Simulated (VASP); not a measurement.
Au: single point with PBE

Crystal: Au.

```
Au
1.0
     4.21436    0.00009   -0.01944
     0.00019    8.42842    0.08145
    -2.11406    1.41917    1.52945
Au
3
Cartesian
  0.0001 5.6189 0.0543
  0.0001 2.8095 0.0272
  0.0000 0.0000 0.0000
```

```
Program             : VASP 6.6.1
Task                : single point
Functional          : PBE
Potentials or basis : VASP PAW PBE potentials, release 64 (Au)
Cutoff              : 520 eV
k mesh              : 8 × 4 × 23
Occupations         : gaussian, width 0.1 eV
Spin                : no spin polarisation
```

The pressure is 1.4 GPa. The band gap on the k mesh is zero (an odd number of electrons rules out a gap without spin polarisation).

Stress tensor (GPa, compression positive):
```
 0.52 -0.03 -0.01
-0.03  3.85 -0.02
-0.01 -0.02 -0.19
```

Levels at points of the mesh, in eV from the Fermi level:
```tsv
k point	band 15	band 16	band 17	band 18	band 19	band 20
(0.00, 0.00, 0.00)	-2.66	-2.66	-2.38	-2.38	11.63	11.63
(0.50, 0.00, 0.00)	-1.93	-0.98	-0.50	-0.50	2.44	6.80
(0.00, 0.50, 0.00)	-2.14	-1.77	-1.57	1.42	5.83	9.45
(0.50, 0.50, 0.00)	-1.79	-0.53	-0.46	-0.46	3.29	5.71
```

It took 9.3 min on 1 thread of AMD EPYC 7R13 Processor (Zen 3), with other jobs on the host, peak memory 0.46 GiB.

Caveat: spin-orbit coupling is left out, which moves the levels of the heavy elements.
